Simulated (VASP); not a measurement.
A run of VASP 6.6.1:

The input INCAR:

```
SYSTEM = Sn2As2Se
PREC     = Accurate       ! precision mode
ENCUT    = 520            ! plane-wave cutoff, eV
EDIFF    = 1E-7           ! SCF threshold, eV
ISMEAR   = 0              ! smearing method
SIGMA    = 0.1            ! smearing width, eV
LREAL    = .False.        ! projectors in reciprocal space
LASPH    = .True.         ! aspherical terms in the spheres
NELM     = 80             ! most SCF steps
ALGO     = Normal         ! electronic algorithm
ISIF     = 2              ! what is computed and relaxed
LWAVE    = .False.        ! write WAVECAR
LCHARG   = .False.        ! write CHGCAR
GGA      = PE             ! functional
NBANDS   = 30             ! bands
```

Contents of KPOINTS:

```
Automatic mesh
0
Gamma
  12 12 6
  0 0 0
```

Contents of POSCAR:

```
Sn2As2Se
1.0
    5.1694536792      0.0000000000      0.0000000000
   -2.5847268396      4.4768782099      0.0000000000
    0.0000000000      0.0000000000      5.8273954394
Sn As Se
2 2 1
Direct
    0.3333333333      0.6666666667      0.5000000000
    0.6666666667      0.3333333333      0.5000000000
    0.3333333333      0.6666666667      0.0000000000
    0.6666666667      0.3333333333      0.0000000000
    0.0000000000      0.0000000000      0.5000000000
```

Potentials or basis: VASP PAW PBE potentials, release 64 (Sn_d, As, Se).

Command:

```bash
$ cat potpaw_PBE.64/Sn_d/POTCAR potpaw_PBE.64/As/POTCAR potpaw_PBE.64/Se/POTCAR > POTCAR
$ mpirun -np 1 vasp_std > vasp.out
```

Hardware: 1 thread of Intel(R) Xeon(R) Platinum 8488C (Sapphire Rapids), on a shared host.

Task: Estimate the wall time of this run.

Result: It took 5.3 min on 1 thread of Intel(R) Xeon(R) Platinum 8488C (Sapphire Rapids) (shared host), peak memory 0.46 GiB. Counts: scf iterations 14, k points 76.
